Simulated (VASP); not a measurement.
Fe:

```
Fe
1.0
     0.00000    1.94174    1.96511
     1.49844    0.00000    1.96511
     1.49844    1.94174    0.00000
Fe
1
Direct
  0.00000 0.00000 0.00000
```

Base run:

- Program: VASP 6.6.1
- Functional: PBEsol
- Potentials or basis: VASP PAW PBE potentials, release 64 (Fe)
- Cutoff: 520 eV
- k mesh: 11 × 11 × 11
- Occupations: fermi-dirac, width 0.05 eV
- Spin: collinear spin, ferromagnetic start
- Starting moments: [1.5] μB
- Fixed moment: 1.5 μB

Its results: pressure -20.3 GPa; site moments Fe +1.50 μB.

Task: The run is repeated on the same cell with these changes: fixed moment from 1.5 μB to 2.2 μB; moments at the start from [1.5] to [2.2]. What comes out?

Result: Pressure -10.2 GPa; site moments Fe +2.19 μB.

Caveats: the PAW data sets were made with another functional, which shifts forces and pressure a little; the total moment is fixed, so each spin has its own Fermi level and the state may be an excited one; the stress differs along the axes, from -24 to -17 GPa (at least some runs); the stress differs along the axes, from -16 to -6 GPa (at least some runs).

Cost: of two timed runs behind this (PBEsol single point), the shorter took 33 s of wall time and the longer 34 s, on one MPI rank of Intel Xeon Platinum 8559C (Emerald Rapids). Launch command: `mpirun -np 1 vasp_std > vasp.out`. The hosts were shared with other jobs.
